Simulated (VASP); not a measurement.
# BaO3 (ReO3 type) (Pm-3m) in VASP: single point with PBE

Aim: the single point of BaO3 (ReO3 type) with PBE.

Program: VASP 6.6.1. These are calculated values, not measurements. Logs are shortened: lines on timing, memory, paths and dates and some standing lists are left out, and cuts for length are marked.

**1. The cell of the first run**

It takes space group Pm-3m (No. 221, cubic). The conventional cell has a = 4.539 Å, b = 4.539 Å, c = 4.539 Å, α = 90.00°, β = 90.00°, γ = 90.00°. Within 3.0 Å of Ba (site symmetry m-3m) lie 6 O at 2.27 Å. Within 3.0 Å of O (site symmetry 4/mmm) lie 2 Ba at 2.27 Å.

**2. Single point, PBE**

File INCAR:

```
PREC = Accurate
ENCUT = 520
EDIFF = 1E-7
ISMEAR = -1
SIGMA = 0.06122561905347299
LREAL = F
LASPH = T
NELM = 100
ALGO = Normal
ISIF = 2
LWAVE = F
LCHARG = F
GGA = PE
NBANDS = 22
```

File KPOINTS:

```
Automatic mesh
0
Gamma
  24 24 24
```

File POSCAR:

```
BaO3
1.0
    4.5387276004      0.0000000000      0.0000000000
    0.0000000000      4.5387276004      0.0000000000
    0.0000000000      0.0000000000      4.5387276004
Ba O
1 3
Direct
    0.0000000000      0.0000000000      0.0000000000
    0.5000000000      0.0000000000      0.0000000000
    0.0000000000      0.5000000000      0.0000000000
    0.0000000000      0.0000000000      0.5000000000
```

Potentials or basis: VASP PAW PBE potentials, release 64 (Ba_sv, O).

Run with:

```console
$ cat potpaw_PBE.64/Ba_sv/POTCAR potpaw_PBE.64/O/POTCAR > POTCAR
$ mpirun -np 1 vasp_std > vasp.out
```

OUTCAR:

```text
PREC = Accurate
   ENCUT = 520
   EDIFF = 1E-7
   ISMEAR = -1
   LREAL = F
   LASPH = T
   NELM = 100
   ISIF = 2
   GGA = PE

 ion  position               nearest neighbor table
   1  0.000  0.000  0.000-   2 2.27   3 2.27   4 2.27   4 2.27   3 2.27   2 2.27
   2  0.500  0.000  0.000-   1 2.27   1 2.27
   3  0.000  0.500  0.000-   1 2.27   1 2.27
   4  0.000  0.000  0.500-   1 2.27   1 2.27

  LATTYP: Found a simple cubic cell.
 ALAT       =     4.5387276004

  Lattice vectors:

 A1 = (   4.5387276004,   0.0000000000,   0.0000000000)
 A2 = (   0.0000000000,   4.5387276004,   0.0000000000)
 A3 = (   0.0000000000,   0.0000000000,   4.5387276004)

Analysis of symmetry for initial positions (statically):
=====================================================================
 Subroutine PRICEL returns:
 Original cell was already a primitive cell.

 Routine SETGRP: Setting up the symmetry group for a
 simple cubic supercell.

 Subroutine GETGRP returns: Found 48 space group operations
 (whereof 48 operations were pure point group operations)
 out of a pool of 48 trial point group operations.

The static configuration has the point symmetry O_h .

Analysis of symmetry for dynamics (positions and initial velocities):
=====================================================================
 Subroutine PRICEL returns:
 Original cell was already a primitive cell.

 Routine SETGRP: Setting up the symmetry group for a
 simple cubic supercell.

 Subroutine GETGRP returns: Found 48 space group operations
 (whereof 48 operations were pure point group operations)
 out of a pool of 48 trial point group operations.

The dynamic configuration has the point symmetry O_h .

 Subroutine INISYM returns: Found 48 space group operations
 (whereof 48 operations are pure point group operations),
 and found     1 'primitive' translations

----------------------------------------------------------------------------------------

                                     Primitive cell

  volume of cell :      93.4980

  direct lattice vectors                    reciprocal lattice vectors
     4.538727600  0.000000000  0.000000000     0.220326067  0.000000000  0.000000000
     0.000000000  4.538727600  0.000000000     0.000000000  0.220326067  0.000000000
     0.000000000  0.000000000  4.538727600     0.000000000  0.000000000  0.220326067

  length of vectors
     4.538727600  4.538727600  4.538727600     0.220326067  0.220326067  0.220326067

  position of ions in fractional coordinates (direct lattice)
     0.000000000  0.000000000  0.000000000
     0.500000000  0.000000000  0.000000000
     0.000000000  0.500000000  0.000000000
     0.000000000  0.000000000  0.500000000

  ion indices of the primitive-cell ions
   primitive index   ion index
                 1           1
                 2           2
                 3           3
                 4           4

----------------------------------------------------------------------------------------

 KPOINTS: Automatic mesh

Automatic generation of k-mesh.
 Grid dimensions read from file:
 generate k-points for:   24   24   24

 Generating k-lattice:

  Cartesian coordinates                     Fractional coordinates (reciprocal lattice)
     0.009180253  0.000000000  0.000000000     0.041666667  0.000000000  0.000000000
     0.000000000  0.009180253  0.000000000     0.000000000  0.041666667  0.000000000
     0.000000000  0.000000000  0.009180253     0.000000000  0.000000000  0.041666667

  Length of vectors
     0.009180253  0.009180253  0.009180253

  Shift w.r.t. Gamma in fractional coordinates (k-lattice)
     0.000000000  0.000000000  0.000000000

 Subroutine IBZKPT returns following result:
 ===========================================

 Found    455 irreducible k-points:

 Following reciprocal coordinates:
            Coordinates               Weight
  0.000000  0.000000  0.000000      1.000000
  0.041667  0.000000  0.000000      6.000000
  0.083333  0.000000  0.000000      6.000000
  0.125000  0.000000  0.000000      6.000000
  0.166667  0.000000  0.000000      6.000000
  0.208333  0.000000  0.000000      6.000000
[... 16 lines left out ...]
  0.416667  0.041667  0.000000     24.000000
  0.458333  0.041667  0.000000     24.000000
 [... further k-points ...]
   k-points           NKPTS =    455   k-points in BZ     NKDIM =    455   number of bands    NBANDS=     22
   number of dos      NEDOS =    301   number of ions     NIONS =      4
   total plane-waves  NPLWV =  46656
   dimension x,y,z NGX =    36 NGY =   36 NGZ =   36
   dimension x,y,z NGXF=    72 NGYF=   72 NGZF=   72
   ions per type =               1   3
   NGX,Y,Z   is equivalent  to a cutoff of  13.19, 13.19, 13.19 a.u.
   NGXF,Y,Z  is equivalent  to a cutoff of  26.37, 26.37, 26.37 a.u.
 SYSTEM =  unknown system
   PREC   = accura    normal or accurate (medium, high low for compatibility)
   ISTART =      0    job   : 0-new  1-cont  2-samecut
   ICHARG =      2    charge: 1-file 2-atom 10-const
   ISPIN  =      1    spin polarized calculation?
   LNONCOLLINEAR =      F non collinear calculations
   LSORBIT =      F    spin-orbit coupling
   LASPH  =      T    aspherical Exc in radial PAW
   ENCUT  =  520.0 eV  38.22 Ry    6.18 a.u.   8.44  8.44  8.44*2*pi/ulx,y,z
   NELM   =    100;   NELMIN=  2; NELMDL= -5     # of ELM steps
   EDIFF  = 0.1E-06   stopping-criterion for ELM
   LREAL  =      F    real-space projection
   EDIFFG = 0.1E-05   stopping-criterion for IOM
   NSW    =      0    number of steps for IOM
   IBRION =     -1    ionic relax: 0-MD 1-quasi-New 2-CG
   NFREE  =      0    steps in history (QN), initial steepest desc. (CG)
   ISIF   =      2    stress and relaxation
   ISYM   =      2    0-nonsym 1-usesym 2-fastsym
   POTIM  = 0.5000    time-step for ionic-motion
   TEBEG  =    0.0;   TEEND  =   0.0 temperature during run
   PSTRESS=    0.0 pullay stress
   NELECT =      28.0000    total number of electrons
   NUPDOWN=      -1.0000    fix difference up-down
   EMIN   =  10.00;   EMAX   =-10.00  energy-range for DOS
   EFERMI =   0.00;   METHOD = LEGACY
   ISMEAR =    -1;   SIGMA  =   0.06  broadening in eV -4-tet -1-fermi 0-gaus
   EFERMI_NEDOS =   21; number of points for ismear=-14 and -15
   IALGO  =     38    algorithm
   IMIX   =      4    mixing-type and parameters
     AMIX     =   0.40;   BMIX     =  1.00
     AMIX_MAG =   1.60;   BMIX_MAG =  1.00
  volume/ion in A,a.u.               =      23.37       157.74
  Fermi-wavevector in a.u.,A,eV,Ry     =   1.095284  2.069787 16.322187  1.199647
  Thomas-Fermi vector in A             =   2.231605
   LORBIT       =      0    0 simple, 1 ext, 2 COOP (PROOUT), +10 PAW based schemes
   GGA     = PE    functional components
   LHFCALC =     F    Hartree Fock is set to
   AEXX    =    0.0000 exact exchange contribution
   IVDW    =     0    specifies the selected vdW correction
   LEPSILON=     F    determine dielectric tensor
   LRPA    =     F    only Hartree local field effects (RPA)
 non-spin polarized calculation
  energy-cutoff  :      520.00
  volume of cell :       93.50
 maximum number of plane-waves:      2542
 NGX is ok and might be reduce to    36

 number of electron      28.0000010 magnetization

 Free energy of the ion-electron system (eV)
  ---------------------------------------------------
  ext. energy  EPLUGINS =         0.00000000
  ---------------------------------------------------
  free energy    TOTEN  =       -15.51338806 eV

  energy without entropy =      -15.40539442  energy(sigma->0) =      -15.45939124

 E-fermi :  -3.0290     XC(G=0):  -7.4198

 val. band max:       -3.0290484726   @ k =   0.5000   0.2917   0.2500
 cond. band min:      -3.0289571441   @ k =   0.3333   0.3333   0.2917
 fundamental gap:      0.0000913285
 Fermi energy:        -3.0289667180

 k-point     1 :       0.0000    0.0000    0.0000
  band No.  band energies     occupation
      1     -27.6958      2.00000
      2     -18.8991      2.00000
      3     -18.8991      2.00000
      4     -18.0668      2.00000
      5     -13.6135      2.00000
      6     -13.6135      2.00000
[... 14 lines left out ...]
     21       8.5055      0.00000
     22       8.5055      0.00000

 k-point     2 :       0.0417    0.0000    0.0000
  band No.  band energies     occupation
      1     -27.6943      2.00000
      2     -18.9103      2.00000
      3     -18.8990      2.00000
      4     -18.0793      2.00000
      5     -13.6128      2.00000
      6     -13.6128      2.00000
[... 14 lines left out ...]
     21       8.5170      0.00000
     22       8.5184      0.00000

 k-point     3 :       0.0833    0.0000    0.0000
  band No.  band energies     occupation
      1     -27.6897      2.00000
      2     -18.9443      2.00000
      3     -18.8988      2.00000
      4     -18.1131      2.00000
      5     -13.6105      2.00000
      6     -13.6105      2.00000
[... 14 lines left out ...]
     21       8.5358      0.00000
     22       8.5565      0.00000

 k-point     4 :       0.1250    0.0000    0.0000
  band No.  band energies     occupation
      1     -27.6823      2.00000
      2     -19.0012      2.00000
      3     -18.8985      2.00000
      4     -18.1586      2.00000
      5     -13.6069      2.00000
      6     -13.6069      2.00000
[... 14 lines left out ...]
     21       8.5181      0.00000
     22       8.6185      0.00000

 k-point     5 :       0.1667    0.0000    0.0000
  band No.  band energies     occupation
      1     -27.6727      2.00000
      2     -19.0794      2.00000
      3     -18.8981      2.00000
      4     -18.2055      2.00000
      5     -13.6022      2.00000
      6     -13.6022      2.00000
[... 14 lines left out ...]
     21       8.4151      0.00000
     22       8.7020      0.00000

 k-point     6 :       0.2083    0.0000    0.0000
  band No.  band energies     occupation
      1     -27.6614      2.00000
      2     -19.1743      2.00000
      3     -18.8977      2.00000
      4     -18.2469      2.00000
      5     -13.5967      2.00000
      6     -13.5967      2.00000
[... 14 lines left out ...]
     21       8.2135      0.00000
     22       8.8039      0.00000

 k-point     7 :       0.2500    0.0000    0.0000
  band No.  band energies     occupation
      1     -27.6492      2.00000
      2     -19.2779      2.00000
      3     -18.8972      2.00000
      4     -18.2797      2.00000
      5     -13.5907      2.00000
      6     -13.5907      2.00000
[... 324 lines left out ...]
      6     -13.5401      2.00000
[... 14 lines left out ...]
     21       7.6450      0.00000
     22       9.0660      0.00000

 k-point    21 :       0.3333    0.0417    0.0000
  band No.  band energies     occupation
      1     -27.6237      2.00000
      2     -19.4766      2.00000
      3     -18.9046      2.00000
      4     -18.3367      2.00000
      5     -13.5785      2.00000
      6     -13.5346      2.00000
[... 14 lines left out ...]
     21       7.3163      0.00000
     22       9.1946      0.00000

 k-point    22 :       0.3750    0.0417    0.0000
  band No.  band energies     occupation
      1     -27.6137      2.00000
      2     -19.5570      2.00000
      3     -18.9042      2.00000
      4     -18.3489      2.00000
      5     -13.5737      2.00000
      6     -13.5298      2.00000
[... 14 lines left out ...]
     21       6.9871      0.00000
     22       9.3156      0.00000

 k-point    23 :       0.4167    0.0417    0.0000
  band No.  band energies     occupation
      1     -27.6060      2.00000
      2     -19.6179      2.00000
      3     -18.9039      2.00000
      4     -18.3569      2.00000
      5     -13.5700      2.00000
      6     -13.5261      2.00000
[... 14 lines left out ...]
     21       6.6719      0.00000
     22       9.4175      0.00000

 k-point    24 :       0.4583    0.0417    0.0000
  band No.  band energies     occupation
      1     -27.6011      2.00000
      2     -19.6557      2.00000
      3     -18.9037      2.00000
      4     -18.3614      2.00000
      5     -13.5677      2.00000
      6     -13.5238      2.00000
[... 14 lines left out ...]
     21       6.3994      0.00000
     22       9.4870      0.00000

 [... further k-points ...]

------------------------ aborting loop because EDIFF is reached ----------------------------------------

  FORCE on cell =-STRESS in cart. coord.  units (eV):
  Direction    XX          YY          ZZ          XY          YZ          ZX
  --------------------------------------------------------------------------------------
  -------------------------------------------------------------------------------------
  Total        1.9108562      1.9108562      1.9108562     -0.0000000     -0.0000000     -0.0000000
  in kB       32.7443390     32.7443390     32.7443390     -0.0000000     -0.0000000     -0.0000000
  external PRESSURE =      32.7443390 kB  Pullay stress =       0.0000000 kB

 VOLUME and BASIS-vectors are now :
 -----------------------------------------------------------------------------
  energy-cutoff  :      520.00
  volume of cell :       93.50
      direct lattice vectors                 reciprocal lattice vectors
     4.538727600  0.000000000  0.000000000     0.220326067  0.000000000  0.000000000
     0.000000000  4.538727600  0.000000000     0.000000000  0.220326067  0.000000000
     0.000000000  0.000000000  4.538727600     0.000000000  0.000000000  0.220326067

 POSITION                                       TOTAL-FORCE (eV/Angst)
 -----------------------------------------------------------------------------------
      0.00000      0.00000      0.00000         0.000000      0.000000      0.000000
      2.26936      0.00000      0.00000         0.000000      0.000000      0.000000
      0.00000      2.26936      0.00000         0.000000      0.000000      0.000000
      0.00000      0.00000      2.26936         0.000000      0.000000      0.000000
 -----------------------------------------------------------------------------------
    total drift:                                0.000000      0.000000     -0.000000

  FREE ENERGIE OF THE ION-ELECTRON SYSTEM (eV)
  ---------------------------------------------------
  free  energy   TOTEN  =       -15.5133880588 eV

  energy  without entropy=      -15.4053944155  energy(sigma->0) =      -15.45939124
```

It took 19 min on 1 thread of AMD EPYC (Zen 3), shared host; peak memory 0.81 GiB.

Results:

| Property | Result |
| --- | --- |
| Free energy | -15.5134 eV |
| Pressure | 3.3 GPa |
| Band gap on the k mesh | zero (bands 14 and 15 overlap by 1.51 eV) |

Caveat: the cell stands under pressure; spin-orbit coupling is left out, which moves the levels of the heavy elements.
